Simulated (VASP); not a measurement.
# SrO (I4mm) in VASP: single point with LDA

Aim: the single point of SrO with LDA.

Program: VASP 6.6.1. These are calculated values, not measurements. Logs are shortened: lines on timing, memory, paths and dates and some standing lists are left out, and cuts for length are marked.

## Step 1: The cell of the first run

Symmetry: I4mm, No. 107, tetragonal system. Conventional cell: a = 3.492 Å, b = 3.492 Å, c = 4.938 Å, α = 90.00°, β = 90.00°, γ = 90.00°. Sr (site symmetry 4mm) has 6 O at 2.42 to 2.52 Å within 3.2 Å. Within 3.2 Å of O (site symmetry 4mm) lie 6 Sr at 2.42 to 2.52 Å.

## Step 2: Single point, LDA (atoms displaced along a vibrational mode, the cell strained)

Contents of INCAR:

```
SYSTEM = SrO
PREC     = Accurate       ! precision mode
ENCUT    = 1340           ! plane-wave cutoff, eV
EDIFF    = 1E-6           ! SCF threshold, eV
ISMEAR   = 0              ! smearing method
SIGMA    = 0.05           ! smearing width, eV
LREAL    = .FALSE.        ! projectors in reciprocal space
LASPH    = .TRUE.         ! aspherical terms in the spheres
NELM     = 120            ! most SCF steps
ALGO     = Normal         ! electronic algorithm
ISIF     = 2              ! what is computed and relaxed
LWAVE    = .FALSE.        ! write WAVECAR
LCHARG   = .FALSE.        ! write CHGCAR
NBANDS   = 24             ! bands
GGA_COMPAT= .FALSE.
```

Contents of KPOINTS:

```
regular mesh
0
G
  9 9 8
  0 0 0
```

Contents of POSCAR:

```
SrO
1.0
    0.0000000000     -2.4688803779     -2.4688803779
   -2.4688803779      0.0000000000     -2.4688803779
    2.4688803779      2.4688803779     -4.9377607559
Sr O
2 2
Direct
   -0.0008166432     -0.0008166432     -0.0008166432
    0.4991833568      0.4991833568      0.4991833568
    0.7544724220      0.7544724220      0.7544724220
    0.2544724220      0.2544724220      0.2544724220
```

Potentials or basis: VASP PAW LDA potentials, release 64 (Sr_sv, O_h).

On the command line:

```console
> cat potpaw_LDA.64/Sr_sv/POTCAR potpaw_LDA.64/O_h/POTCAR > POTCAR
> mpirun -np 1 vasp_std > vasp.out
```

OUTCAR:

```text
SYSTEM = SrO
   PREC = Accurate
   ENCUT = 1340
   EDIFF = 1E-6
   ISMEAR = 0
   LREAL = .FALSE.
   LASPH = .TRUE.
   NELM = 120
   ISIF = 2

 ion  position               nearest neighbor table
   1  0.999  0.999  0.999-   3 2.42   3 2.47   3 2.47   4 2.47   4 2.47   4 2.52   2 3.49   2 3.49
                             2 3.49   2 3.49   2 3.49   2 3.49   2 4.94   2 4.94   2 4.94   2 4.94
   2  0.499  0.499  0.499-   4 2.42   4 2.47   4 2.47   3 2.47   3 2.47   3 2.52   1 3.49   1 3.49
                             1 3.49   1 3.49   1 3.49   1 3.49   1 4.94   1 4.94   1 4.94   1 4.94
   3  0.754  0.754  0.754-   1 2.42   1 2.47   1 2.47   2 2.47   2 2.47   2 2.52
   4  0.254  0.254  0.254-   2 2.42   2 2.47   2 2.47   1 2.47   1 2.47   1 2.52

  LATTYP: Found a trigonal (rhomboedric) cell.
 ALAT       =     6.0474971619
 COS(alpha) =     0.8333333333

  Lattice vectors:

 A1 = (   2.4688803779,   4.9377607558,  -2.4688803780)
 A2 = (   4.9377607558,   2.4688803779,  -2.4688803780)
 A3 = (   2.4688803779,   2.4688803779,  -4.9377607559)

Analysis of symmetry for initial positions (statically):
=====================================================================
 Subroutine PRICEL returns following result:

  LATTYP: Found a face centered cubic cell.
 ALAT       =     4.9377607559

  Lattice vectors:

 A1 = (   0.0000000000,  -2.4688803779,   2.4688803780)
 A2 = (   2.4688803779,  -2.4688803779,   0.0000000000)
 A3 = (   2.4688803779,   0.0000000000,   2.4688803779)

   2 primitive cells build up your supercell.

 Routine SETGRP: Setting up the symmetry group for a
 trigonal (rhombohedral) supercell.

 Subroutine GETGRP returns: Found  2 space group operations
 (whereof  2 operations were pure point group operations)
 out of a pool of 12 trial point group operations.

The static configuration has the point symmetry C_1h.

Analysis of symmetry for dynamics (positions and initial velocities):
=====================================================================
 Subroutine PRICEL returns following result:

  LATTYP: Found a face centered cubic cell.
 ALAT       =     4.9377607559

  Lattice vectors:

 A1 = (   0.0000000000,  -2.4688803779,   2.4688803780)
 A2 = (   2.4688803779,  -2.4688803779,   0.0000000000)
 A3 = (   2.4688803779,   0.0000000000,   2.4688803779)

   2 primitive cells build up your supercell.

 Routine SETGRP: Setting up the symmetry group for a
 trigonal (rhombohedral) supercell.

 Subroutine GETGRP returns: Found  2 space group operations
 (whereof  2 operations were pure point group operations)
 out of a pool of 12 trial point group operations.

The dynamic configuration has the point symmetry C_1h.

 Subroutine INISYM returns: Found  2 space group operations
 (whereof  2 operations are pure point group operations),
 and found     2 'primitive' translations

----------------------------------------------------------------------------------------

                                     Primitive cell

  volume of cell :      30.0975

  direct lattice vectors                    reciprocal lattice vectors
     0.000000000 -2.468880378  2.468880378    -0.202520950 -0.202520950  0.202520950
     2.468880378 -2.468880378  0.000000000     0.202520950 -0.202520950 -0.202520950
     2.468880378  0.000000000  2.468880378     0.202520950  0.202520950  0.202520950

  length of vectors
     3.491524114  3.491524114  3.491524114     0.350776575  0.350776575  0.350776575

  position of ions in fractional coordinates (direct lattice)
     0.001633286  0.998366714  0.001633286
     0.491055156  0.508944844  0.491055156

  ion indices of the primitive-cell ions
   primitive index   ion index
                 1           1
                 2           3

----------------------------------------------------------------------------------------

 KPOINTS: regular mesh

Automatic generation of k-mesh.
 Grid dimensions read from file:
 generate k-points for:    9    9    8

 Generating k-lattice:

  Cartesian coordinates                     Fractional coordinates (reciprocal lattice)
     0.011251164 -0.033753492 -0.011251164     0.111111111  0.000000000 -0.000000000
    -0.033753492  0.011251164 -0.011251164     0.000000000  0.111111111 -0.000000000
     0.012657559  0.012657559 -0.012657559     0.000000000  0.000000000  0.125000000

  Length of vectors
     0.037315889  0.037315889  0.021923536

  Shift w.r.t. Gamma in fractional coordinates (k-lattice)
     0.000000000  0.000000000  0.000000000

 -----------------------------------------------------------------------------
|                                                                             |
|           W    W    AA    RRRRR   N    N  II  N    N   GGGG   !!!           |
|           W    W   A  A   R    R  NN   N  II  NN   N  G    G  !!!           |
|           W    W  A    A  R    R  N N  N  II  N N  N  G       !!!           |
|           W WW W  AAAAAA  RRRRR   N  N N  II  N  N N  G  GGG   !            |
|           WW  WW  A    A  R   R   N   NN  II  N   NN  G    G                |
|           W    W  A    A  R    R  N    N  II  N    N   GGGG   !!!           |
|                                                                             |
|     Your reciprocal lattice and k-lattice belong to different lattice       |
|     classes:                                                                |
|                                                                             |
|        The reciprocal lattice is rhombohedral (trigonal),                   |
|        whereas your k-lattice is base-centered monoclinic.                  |
|                                                                             |
|     Results are often still useful ...                                      |
|                                                                             |
 -----------------------------------------------------------------------------

 WARNING: IBZKPT: internal override: KBLOWUP is changed to .FALSE.
      ... skipping the blow-up phase ...

 Subroutine IBZKPT returns following result:
 ===========================================

 Found    185 irreducible k-points:

 Following reciprocal coordinates:
            Coordinates               Weight
  0.000000  0.000000  0.000000      1.000000
  0.111111  0.000000  0.000000      4.000000
  0.222222  0.000000 -0.000000      4.000000
  0.333333  0.000000 -0.000000      4.000000
  0.444444  0.000000 -0.000000      4.000000
  0.111111  0.111111  0.000000      2.000000
[... 16 lines left out ...]
 -0.333333  0.333333  0.000000      2.000000
  0.444444  0.444444 -0.000000      2.000000
 [... further k-points ...]
   k-points           NKPTS =    185   k-points in BZ     NKDIM =    185   number of bands    NBANDS=     24
   number of dos      NEDOS =    301   number of ions     NIONS =      4
   total plane-waves  NPLWV = 127008
   dimension x,y,z NGX =    42 NGY =   42 NGZ =   72
   dimension x,y,z NGXF=    84 NGYF=   84 NGZF=  144
   ions per type =               2   2
   NGX,Y,Z   is equivalent  to a cutoff of  20.00, 20.00, 19.79 a.u.
   NGXF,Y,Z  is equivalent  to a cutoff of  40.00, 40.00, 39.59 a.u.
 SYSTEM =  SrO
   PREC   = accura    normal or accurate (medium, high low for compatibility)
   ISTART =      0    job   : 0-new  1-cont  2-samecut
   ICHARG =      2    charge: 1-file 2-atom 10-const
   ISPIN  =      1    spin polarized calculation?
   LNONCOLLINEAR =      F non collinear calculations
   LSORBIT =      F    spin-orbit coupling
   LASPH  =      T    aspherical Exc in radial PAW
   ENCUT  = 1340.0 eV  98.49 Ry    9.92 a.u.  10.42 10.42 18.05*2*pi/ulx,y,z
   NELM   =    120;   NELMIN=  2; NELMDL= -5     # of ELM steps
   EDIFF  = 0.1E-05   stopping-criterion for ELM
   LREAL  =      F    real-space projection
   EDIFFG = 0.1E-04   stopping-criterion for IOM
   NSW    =      0    number of steps for IOM
   IBRION =     -1    ionic relax: 0-MD 1-quasi-New 2-CG
   NFREE  =      0    steps in history (QN), initial steepest desc. (CG)
   ISIF   =      2    stress and relaxation
   ISYM   =      2    0-nonsym 1-usesym 2-fastsym
   POTIM  = 0.5000    time-step for ionic-motion
   TEBEG  =    0.0;   TEEND  =   0.0 temperature during run
   PSTRESS=    0.0 pullay stress
   NELECT =      32.0000    total number of electrons
   NUPDOWN=      -1.0000    fix difference up-down
   EMIN   =  10.00;   EMAX   =-10.00  energy-range for DOS
   EFERMI =   0.00;   METHOD = LEGACY
   ISMEAR =     0;   SIGMA  =   0.05  broadening in eV -4-tet -1-fermi 0-gaus
   EFERMI_NEDOS =   21; number of points for ismear=-14 and -15
   IALGO  =     38    algorithm
   IMIX   =      4    mixing-type and parameters
     AMIX     =   0.40;   BMIX     =  1.00
     AMIX_MAG =   1.60;   BMIX_MAG =  1.00
  volume/ion in A,a.u.               =      15.05       101.55
  Fermi-wavevector in a.u.,A,eV,Ry     =   1.326187  2.506130 23.929547  1.758772
  Thomas-Fermi vector in A             =   2.455592
   LORBIT       =      0    0 simple, 1 ext, 2 COOP (PROOUT), +10 PAW based schemes
   GGA     = CA    functional components
   LHFCALC =     F    Hartree Fock is set to
   AEXX    =    0.0000 exact exchange contribution
   IVDW    =     0    specifies the selected vdW correction
   LEPSILON=     F    determine dielectric tensor
   LRPA    =     F    only Hartree local field effects (RPA)
 non-spin polarized calculation
 Gauss-broadening in eV      SIGMA  =   0.05
  energy-cutoff  :     1340.00
  volume of cell :       60.19
 maximum number of plane-waves:      6742
 NGX is ok and might be reduce to    42

 number of electron      32.0000000 magnetization

 Free energy of the ion-electron system (eV)
  ---------------------------------------------------
  ext. energy  EPLUGINS =         0.00000000
  ---------------------------------------------------
  free energy    TOTEN  =       -26.61708842 eV

  energy without entropy =      -26.61708842  energy(sigma->0) =      -26.61708842

 E-fermi :   2.5869     XC(G=0): -11.1131

 val. band max:        2.2474293375   @ k =   0.4444   0.0000   0.5000
 cond. band min:       5.2867523068   @ k =  -0.4444  -0.4444   0.1250
 fundamental gap:      3.0393229693
 Fermi energy:         2.5869029758

 k-point     1 :       0.0000    0.0000    0.0000
  band No.  band energies     occupation
      1     -29.4783      2.00000
      2     -29.2312      2.00000
      3     -14.5932      2.00000
      4     -12.6796      2.00000
      5     -11.1489      2.00000
      6     -11.1469      2.00000
[... 16 lines left out ...]
     23      11.1229      0.00000
     24      11.4451      0.00000

 k-point     2 :       0.1111    0.0000    0.0000
  band No.  band energies     occupation
      1     -29.4525      2.00000
      2     -29.2209      2.00000
      3     -14.4821      2.00000
      4     -12.9933      2.00000
      5     -11.3206      2.00000
      6     -11.1813      2.00000
[... 16 lines left out ...]
     23      11.3214      0.00000
     24      11.6482      0.00000

 k-point     3 :       0.2222    0.0000   -0.0000
  band No.  band energies     occupation
      1     -29.3843      2.00000
      2     -29.1967      2.00000
      3     -14.1943      2.00000
      4     -13.5110      2.00000
      5     -11.7542      2.00000
      6     -11.2611      2.00000
[... 16 lines left out ...]
     23      11.9004      0.00000
     24      12.0166      0.00000
[... 514 lines left out ...]
 k-point    23 :      -0.3333    0.3333    0.0000
  band No.  band energies     occupation
      1     -29.1764      2.00000
      2     -29.1762      2.00000
      3     -13.9324      2.00000
      4     -13.9226      2.00000
      5     -12.0969      2.00000
      6     -11.8575      2.00000
[... 16 lines left out ...]
     23      12.4732      0.00000
     24      13.1886      0.00000

 k-point    24 :       0.4444    0.4444   -0.0000
  band No.  band energies     occupation
      1     -29.2389      2.00000
      2     -29.1635      2.00000
      3     -14.5517      2.00000
      4     -12.9991      2.00000
      5     -12.2961      2.00000
      6     -11.5849      2.00000
[... 16 lines left out ...]
     23      13.0476      0.00000
     24      13.2894      0.00000

 [... further k-points ...]

------------------------ aborting loop because EDIFF is reached ----------------------------------------

  FORCE on cell =-STRESS in cart. coord.  units (eV):
  Direction    XX          YY          ZZ          XY          YZ          ZX
  --------------------------------------------------------------------------------------
  -------------------------------------------------------------------------------------
  Total        3.9031123      3.9031123      4.1139673      0.0013630     -0.0011246     -0.0011246
  in kB      103.8870699    103.8870699    109.4992851      0.0362795     -0.0299339     -0.0299331
  external PRESSURE =     105.7578083 kB  Pullay stress =       0.0000000 kB

 VOLUME and BASIS-vectors are now :
 -----------------------------------------------------------------------------
  energy-cutoff  :     1340.00
  volume of cell :       60.19
      direct lattice vectors                 reciprocal lattice vectors
     0.000000000 -2.468880378 -2.468880378     0.101260475 -0.303781425 -0.101260475
    -2.468880378  0.000000000 -2.468880378    -0.303781425  0.101260475 -0.101260475
     2.468880378  2.468880378 -4.937760756     0.101260475  0.101260475 -0.101260475

 POSITION                                       TOTAL-FORCE (eV/Angst)
 -----------------------------------------------------------------------------------
      0.00000      0.00000     -9.86746         0.000017      0.000017     -0.193405
      0.00000      0.00000     -4.92970         0.000017      0.000017     -0.193405
      0.00000      0.00000     -7.45081        -0.000017     -0.000017      0.193405
      0.00000      0.00000     -2.51305        -0.000017     -0.000017      0.193405
 -----------------------------------------------------------------------------------
    total drift:                               -0.000071     -0.000071     -0.000378

  FREE ENERGIE OF THE ION-ELECTRON SYSTEM (eV)
  ---------------------------------------------------
  free  energy   TOTEN  =       -26.6170884193 eV

  energy  without entropy=      -26.6170884193  energy(sigma->0) =      -26.61708842
```

It took 10 min on 1 thread of Intel Xeon 6975P-C (Granite Rapids), shared host; peak memory 1 GiB.

Results:

* Free energy: -26.6171 eV
* Pressure: 10.6 GPa
* Largest force: 0.193 eV/Å
* Band gap on the k mesh: 3.04 eV

Forces on the atoms (eV/Å):
```
Sr   0.000  0.000 -0.193
Sr   0.000  0.000 -0.193
O    0.000  0.000  0.193
O    0.000  0.000  0.193
```

Stress tensor (GPa, compression positive):
```
10.39  0.00  0.00
 0.00 10.39  0.00
 0.00  0.00 10.95
```

Caveat: the cell differs from its parent crystal (atoms displaced along a vibrational mode, the cell strained); the cell stands under pressure. A k mesh can miss the band edges.
